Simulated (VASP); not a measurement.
# BAs in VASP: a series of runs

The runs below take BAs through single point, with PBEsol+D4.

All numbers are computed with VASP 6.6.1; they aren't measurements. Logs are shortened: lines on timing, memory, paths and dates and some standing lists are left out, and cuts for length are marked.

## 1. The cell of the first run

The cell holds a sheet with vacuum, 2 atoms: a = 3.380 Å, b = 3.380 Å, c = 14.000 Å, α = 90.00°, β = 90.00°, γ = 120.00°.

## 2. Single point, PBEsol+D4

File INCAR:

```
  PREC = Accurate
  ENCUT = 420
  EDIFF = 1E-6
  ISMEAR = 0
  SIGMA = 0.03
  LREAL = F
  LASPH = T
  NELM = 120
  ALGO = Normal
  ISIF = 2
  LWAVE = F
  LCHARG = F
  LDIPOL = T
  IDIPOL = 3
  DIPOL = 0.5 0.5 0.500
  GGA = PS
  IVDW = 13
  NBANDS = 11
  GGA_COMPAT = F
  NELMDL = -8
```

File KPOINTS:

```
Automatic mesh
0
Gamma
  12 12 1
```

File POSCAR:

```
BAs
1.0
    3.3800000000      0.0000000000      0.0000000000
   -1.6900000000      2.9271658648      0.0000000000
    0.0000000000      0.0000000000     14.0000000000
B As
1 1
Direct
    0.3333330000      0.6666670000      0.5000000000
    0.6666670000      0.3333330000      0.5000000000
```

Potentials or basis: VASP PAW PBE potentials, release 64 (B, As).

Started as:

```
> cat potpaw_PBE.64/B/POTCAR potpaw_PBE.64/As/POTCAR > POTCAR
> mpirun -np 1 vasp_std > vasp.out
```

OUTCAR:

```text
PREC = Accurate
   ENCUT = 420
   EDIFF = 1E-6
   ISMEAR = 0
   LREAL = F
   LASPH = T
   NELM = 120
   ISIF = 2
   GGA = PS
   IVDW = 13
   NELMDL = -8

 ion  position               nearest neighbor table
   1  0.333  0.667  0.500-   2 1.95   2 1.95   2 1.95
   2  0.667  0.333  0.500-   1 1.95   1 1.95   1 1.95

  LATTYP: Found a hexagonal cell.
 ALAT       =     3.3800000000
 C/A-ratio  =     4.1420118343

  Lattice vectors:

 A1 = (   3.3800000000,   0.0000000000,   0.0000000000)
 A2 = (  -1.6900000000,   2.9271658648,   0.0000000000)
 A3 = (   0.0000000000,   0.0000000000,  14.0000000000)

Analysis of symmetry for initial positions (statically):
=====================================================================
 Subroutine PRICEL returns:
 Original cell was already a primitive cell.

 Routine SETGRP: Setting up the symmetry group for a
 hexagonal supercell.

 Subroutine GETGRP returns: Found 12 space group operations
 (whereof 12 operations were pure point group operations)
 out of a pool of 24 trial point group operations.

The static configuration has the point symmetry D_3h.

Analysis of symmetry for dynamics (positions and initial velocities):
=====================================================================
 Subroutine PRICEL returns:
 Original cell was already a primitive cell.

 Routine SETGRP: Setting up the symmetry group for a
 hexagonal supercell.

 Subroutine GETGRP returns: Found 12 space group operations
 (whereof 12 operations were pure point group operations)
 out of a pool of 24 trial point group operations.

The dynamic configuration has the point symmetry D_3h.

 Subroutine INISYM returns: Found 12 space group operations
 (whereof 12 operations are pure point group operations),
 and found     1 'primitive' translations

----------------------------------------------------------------------------------------

                                     Primitive cell

  volume of cell :     138.5135

  direct lattice vectors                    reciprocal lattice vectors
     3.380000000  0.000000000  0.000000000     0.295857988  0.170813689  0.000000000
    -1.690000000  2.927165865  0.000000000     0.000000000  0.341627378  0.000000000
     0.000000000  0.000000000 14.000000000     0.000000000  0.000000000  0.071428571

  length of vectors
     3.380000000  3.380000000 14.000000000     0.341627378  0.341627378  0.071428571

  position of ions in fractional coordinates (direct lattice)
     0.333333000  0.666667000  0.500000000
     0.666667000  0.333333000  0.500000000

  ion indices of the primitive-cell ions
   primitive index   ion index
                 1           1
[... 85 lines left out ...]
   IMIX   =      4    mixing-type and parameters
     AMIX     =   0.40;   BMIX     =  1.00
     AMIX_MAG =   1.60;   BMIX_MAG =  1.00
  volume/ion in A,a.u.               =      69.26       467.37
  Fermi-wavevector in a.u.,A,eV,Ry     =   0.632811  1.195840  5.448453  0.400450
  Thomas-Fermi vector in A             =   1.696254
   LORBIT       =      0    0 simple, 1 ext, 2 COOP (PROOUT), +10 PAW based schemes
   GGA     = PS    functional components
   LHFCALC =     F    Hartree Fock is set to
   AEXX    =    0.0000 exact exchange contribution
   IVDW    =    13    specifies the selected vdW correction
   LEPSILON=     F    determine dielectric tensor
   LRPA    =     F    only Hartree local field effects (RPA)
 non-spin polarized calculation
 Gauss-broadening in eV      SIGMA  =   0.03
  energy-cutoff  :      420.00
  volume of cell :      138.51
 maximum number of plane-waves:      2725
 NGX is ok and might be reduce to    24

 dipolmoment           0.000000      0.000000     -0.000000 electrons x Angstroem

 number of electron       8.0000000 magnetization

 dipolmoment           0.000000      0.000000      0.000000 electrons x Angstroem

 Free energy of the ion-electron system (eV)
  ---------------------------------------------------
  ext. energy  EPLUGINS =         0.00000000
  ---------------------------------------------------
  free energy    TOTEN  =       -11.24876095 eV

  energy without entropy =      -11.24876095  energy(sigma->0) =      -11.24876095

 E-fermi :  -2.7045     XC(G=0):  -3.0589

 val. band max:       -2.8751049533   @ k =   0.3333   0.3333   0.0000
 cond. band min:      -2.1282154176   @ k =   0.3333   0.3333   0.0000
 fundamental gap:      0.7468895357
 Fermi energy:        -2.7045490487

 k-point     1 :       0.0000    0.0000    0.0000
  band No.  band energies     occupation
      1     -16.7129      2.00000
      2      -6.8293      2.00000
      3      -4.3822      2.00000
      4      -4.3822      2.00000
      5       0.8240      0.00000
      6       1.0026      0.00000
      7       1.9244      0.00000
      8       1.9245      0.00000
      9       2.0936      0.00000
     10       2.5966      0.00000
     11       4.5411      0.00000
[... 239 lines left out ...]
 k-point    19 :       0.3333    0.3333    0.0000
  band No.  band energies     occupation
      1     -13.8067      2.00000
      2     -10.7421      2.00000
      3      -8.9103      2.00000
      4      -2.8751      2.00000
      5      -2.1282      0.00000
      6       3.4634      0.00000
      7       3.7664      0.00000
      8       5.5483      0.00000
      9       6.3002      0.00000
     10       6.7184      0.00000
     11       7.0922      0.00000

------------------------ aborting loop because EDIFF is reached ----------------------------------------

 vacuum level on the upper side and lower side of the slab       (xc-potential included)        -0.119        -0.119

  DFT-D4 for vdW energy calculation

  Edisp (eV):   -0.14764

  FORCE on cell =-STRESS in cart. coord.  units (eV):
  Direction    XX          YY          ZZ          XY          YZ          ZX
  --------------------------------------------------------------------------------------
  -------------------------------------------------------------------------------------
  Total      -0.45385    -0.45385    -0.00862     0.00000     0.00000     0.00000
  in kB      -5.24964    -5.24964    -0.09971     0.00000     0.00000     0.00000
  external pressure =       -3.53 kB  Pullay stress =        0.00 kB

 VOLUME and BASIS-vectors are now :
 -----------------------------------------------------------------------------
  energy-cutoff  :      420.00
  volume of cell :      138.51
      direct lattice vectors                 reciprocal lattice vectors
     3.380000000  0.000000000  0.000000000     0.295857988  0.170813689  0.000000000
    -1.690000000  2.927165865  0.000000000     0.000000000  0.341627378  0.000000000
     0.000000000  0.000000000 14.000000000     0.000000000  0.000000000  0.071428571

 POSITION                                       TOTAL-FORCE (eV/Angst)
 -----------------------------------------------------------------------------------
     -0.00000      1.95144      7.00000         0.000000      0.000000      0.000000
      1.69000      0.97572      7.00000        -0.000000      0.000000      0.000000
 -----------------------------------------------------------------------------------
    total drift:                               -0.000132      0.000076      0.000000

  FREE ENERGIE OF THE ION-ELECTRON SYSTEM (eV)
  ---------------------------------------------------
  free  energy   TOTEN  =       -11.3964038407 eV

  energy  without entropy=      -11.3964038407  energy(sigma->0) =      -11.39640384

 vacuum level on the upper side and lower side of the slab         2.030         2.030
```

stdout:

```text
POSCAR found type information on POSCAR B As
 POSCAR found :  2 types and       2 ions
 scaLAPACK will be used
 -----------------------------------------------------------------------------
|                                                                             |
|                                                                             |
|     You enforced a specific xc type in the INCAR file but a different       |
|     I HOPE YOU KNOW WHAT YOU ARE DOING!                                     |
|                                                                             |
 -----------------------------------------------------------------------------

 LDA part: xc-table for (Slater+PW92), standard interpolation
 POSCAR, INCAR and KPOINTS ok, starting setup
 FFT: planning ... GRIDC
 FFT: planning ... GRID_SOFT
 FFT: planning ... GRID
 WAVECAR not read
 entering main loop
```

Run time: 44 s. Hardware: 1 thread of Intel Xeon 8259CL, shared host; peak memory 0.23 GiB.

What came out:

```yaml
Free_energy: -11.3964 eV
Band_gap_on_the_k_mesh: 0.75 eV
Dispersion_energy_per_atom: -0.074 eV
```

Levels at points of the mesh, in eV from the valence-band top:
| k point | band 1 | band 2 | band 3 | band 4 | band 5 | band 6 | band 7 | band 8 | band 9 |
| --- | --- | --- | --- | --- | --- | --- | --- | --- | --- |
| (0.00, 0.00, 0.00) | -13.84 | -3.95 | -1.51 | -1.51 | 3.70 | 3.88 | 4.80 | 4.80 | 4.97 |
| (0.50, 0.00, 0.00) | -11.43 | -8.22 | -3.59 | -1.05 | 1.43 | 2.47 | 7.56 | 8.17 | 8.65 |

Caveat: semilocal functionals underestimate gaps, and a narrow one can read as zero; the PAW data sets were made with another functional, which shifts forces and pressure a little.

## 3. Single point, PBEsol+D4

This run uses another cell than the first one.

File INCAR:

```
PREC     = Accurate       # precision mode
ENCUT    = 420            # plane-wave cutoff, eV
EDIFF    = 1E-6           # SCF threshold, eV
ISMEAR   = 0              # smearing method
SIGMA    = 0.03           # smearing width, eV
LREAL    = False          # projectors in reciprocal space
LASPH    = True           # aspherical terms in the spheres
NELM     = 120            # most SCF steps
ALGO     = Normal         # electronic algorithm
ISIF     = 2              # what is computed and relaxed
LWAVE    = False          # write WAVECAR
LCHARG   = True           # write CHGCAR
LDIPOL   = True         
IDIPOL   = 3            
DIPOL    = 0.5 0.5 0.294
GGA      = PS             # functional
IVDW     = 13             # dispersion correction
LELF     = True           # ELF
LVHAR    = True         
LVACPOTAV= True         
NBANDS   = 11             # bands
GGA_COMPAT= False        
NELMDL   = -8
```

File KPOINTS:

```
regular mesh
0
Gamma
  12 12 1
```

File POSCAR:

```
BAs
1.0
    3.3562559387      0.0000000000      0.0000000000
   -1.6781279694      2.9066029045      0.0000000000
    0.0000000000      0.0000000000     23.8000000000
B As
1 1
Direct
    0.3333333333      0.6666666667      0.2941176471
    0.6666666667      0.3333333333      0.2941176471
```

Potentials or basis: VASP PAW PBE potentials, release 64 (B, As).

Started as:

```
> cat potpaw_PBE.64/B/POTCAR potpaw_PBE.64/As/POTCAR > POTCAR
> mpirun -np 1 vasp_std > vasp.out
```

OUTCAR:

```text
PREC = Accurate
   ENCUT = 420
   EDIFF = 1E-6
   ISMEAR = 0
   LREAL = False
   LASPH = True
   NELM = 120
   ISIF = 2
   GGA = PS
   IVDW = 13
   NELMDL = -8

 ion  position               nearest neighbor table
   1  0.333  0.667  0.294-   2 1.94   2 1.94   2 1.94
   2  0.667  0.333  0.294-   1 1.94   1 1.94   1 1.94

  LATTYP: Found a hexagonal cell.
 ALAT       =     3.3562559387
 C/A-ratio  =     7.0912351247

  Lattice vectors:

 A1 = (   3.3562559387,   0.0000000000,   0.0000000000)
 A2 = (  -1.6781279694,   2.9066029045,   0.0000000000)
 A3 = (   0.0000000000,   0.0000000000,  23.8000000000)

Analysis of symmetry for initial positions (statically):
=====================================================================
 Subroutine PRICEL returns:
 Original cell was already a primitive cell.

 Routine SETGRP: Setting up the symmetry group for a
 hexagonal supercell.

 Subroutine GETGRP returns: Found 12 space group operations
 (whereof  6 operations were pure point group operations)
 out of a pool of 24 trial point group operations.

The static configuration has the point symmetry C_3v.
 The point group associated with its full space group is D_3h.

Analysis of symmetry for dynamics (positions and initial velocities):
=====================================================================
 Subroutine PRICEL returns:
 Original cell was already a primitive cell.

 Routine SETGRP: Setting up the symmetry group for a
 hexagonal supercell.

 Subroutine GETGRP returns: Found 12 space group operations
 (whereof  6 operations were pure point group operations)
 out of a pool of 24 trial point group operations.

The dynamic configuration has the point symmetry C_3v.
 The point group associated with its full space group is D_3h.

 Subroutine INISYM returns: Found 12 space group operations
 (whereof  6 operations are pure point group operations),
 and found     1 'primitive' translations

----------------------------------------------------------------------------------------

[... 121 lines left out ...]
 maximum number of plane-waves:      4591
 NGX is ok and might be reduce to    24

 dipolmoment           0.000000      0.000000     -0.000000 electrons x Angstroem

 number of electron       8.0000000 magnetization

 dipolmoment           0.000000      0.000000      0.000000 electrons x Angstroem

 Free energy of the ion-electron system (eV)
  ---------------------------------------------------
  ext. energy  EPLUGINS =         0.00000000
  ---------------------------------------------------
  free energy    TOTEN  =       -11.24780123 eV

  energy without entropy =      -11.24780123  energy(sigma->0) =      -11.24780123

 E-fermi :  -3.5523     XC(G=0):  -1.8207

 val. band max:       -3.6965848253   @ k =   0.3333   0.3333   0.0000
 cond. band min:      -2.9649956153   @ k =   0.3333   0.3333   0.0000
 fundamental gap:      0.7315892100
 Fermi energy:        -3.5522574624

 k-point     1 :       0.0000    0.0000    0.0000
  band No.  band energies     occupation
      1     -17.6468      2.00000
      2      -7.7412      2.00000
      3      -5.1860      2.00000
      4      -5.1860      2.00000
      5       0.0031      0.00000
      6       0.4176      0.00000
      7       1.0443      0.00000
      8       1.1767      0.00000
      9       1.1767      0.00000
     10       1.3252      0.00000
     11       1.9620      0.00000
[... 239 lines left out ...]
 k-point    19 :       0.3333    0.3333    0.0000
  band No.  band energies     occupation
      1     -14.6657      2.00000
      2     -11.6128      2.00000
      3      -9.8270      2.00000
      4      -3.6966      2.00000
      5      -2.9650      0.00000
      6       2.6335      0.00000
      7       3.0646      0.00000
      8       4.7933      0.00000
      9       5.5895      0.00000
     10       6.0007      0.00000
     11       6.4550      0.00000

------------------------ aborting loop because EDIFF is reached ----------------------------------------

  DFT-D4 for vdW energy calculation

  Edisp (eV):   -0.14962

  FORCE on cell =-STRESS in cart. coord.  units (eV):
  Direction    XX          YY          ZZ          XY          YZ          ZX
  --------------------------------------------------------------------------------------
  -------------------------------------------------------------------------------------
  Total       0.26859     0.26859    -0.00675    -0.00000     0.00000     0.00000
  in kB       1.85346     1.85346    -0.04660    -0.00000     0.00000     0.00000
  external pressure =        1.22 kB  Pullay stress =        0.00 kB

 VOLUME and BASIS-vectors are now :
 -----------------------------------------------------------------------------
  energy-cutoff  :      420.00
  volume of cell :      232.18
      direct lattice vectors                 reciprocal lattice vectors
     3.356255939  0.000000000  0.000000000     0.297951056  0.172022122  0.000000000
    -1.678127969  2.906602905  0.000000000     0.000000000  0.344044244  0.000000000
     0.000000000  0.000000000 23.800000000     0.000000000  0.000000000  0.042016807

 POSITION                                       TOTAL-FORCE (eV/Angst)
 -----------------------------------------------------------------------------------
     -0.00000      1.93774      7.00000         0.000000     -0.000000     -0.000000
      1.67813      0.96887      7.00000        -0.000000      0.000000      0.000000
 -----------------------------------------------------------------------------------
    total drift:                                0.000000     -0.000000      0.000004

  FREE ENERGIE OF THE ION-ELECTRON SYSTEM (eV)
  ---------------------------------------------------
  free  energy   TOTEN  =       -11.3974244584 eV

  energy  without entropy=      -11.3974244584  energy(sigma->0) =      -11.39742446

 vacuum level on the upper side and lower side of the slab         1.247         1.247
```

OSZICAR:

```text
N       E                     dE             d eps       ncg     rms          rms(c)
DAV:   1     0.449045444541E+02    0.44905E+02   -0.22259E+03   418   0.396E+02
DAV:   2    -0.784589105052E+01   -0.52750E+02   -0.47678E+02   617   0.828E+01
DAV:   3    -0.119159262694E+02   -0.40700E+01   -0.40641E+01   619   0.319E+01
[... 16 lines left out ...]
DAV:  20    -0.112477842028E+02   -0.33240E-04   -0.33421E-06   492   0.640E-03    0.353E-03
DAV:  21    -0.112477958827E+02   -0.11680E-04   -0.46240E-07   505   0.232E-03    0.318E-03
DAV:  22    -0.112477995641E+02   -0.36814E-05   -0.14076E-07   502   0.135E-03    0.333E-04
DAV:  23    -0.112478009032E+02   -0.13391E-05   -0.20212E-08   513   0.500E-04    0.381E-04
DAV:  24    -0.112478012294E+02   -0.32617E-06   -0.33994E-09   511   0.177E-04
   1 F= -.11397424E+02 E0= -.11397424E+02  d E =-.208700E-13
```

stdout:

```text
POSCAR found type information on POSCAR B As
 POSCAR found :  2 types and       2 ions
 scaLAPACK will be used
 -----------------------------------------------------------------------------
[... 23 lines left out ...]
|     Did not find any points to average over, which means that no vacuum     |
|     field-free region was found. Please increase the size of  your cell     |
|     in the dimension of the dipole correction to obtain accurate            |
|     workfunction values.                                                    |
|                                                                             |
 -----------------------------------------------------------------------------
```

Wall time 1.7 min (1 thread of Intel Xeon 8259CL, shared host); peak memory 0.29 GiB.

Results:

```yaml
Free_energy: -11.3974 eV
Band_gap_on_the_k_mesh: 0.73 eV
Dispersion_energy_per_atom: -0.075 eV
```

Caveat: semilocal functionals underestimate gaps, and a narrow one can read as zero; the PAW data sets were made with another functional, which shifts forces and pressure a little.
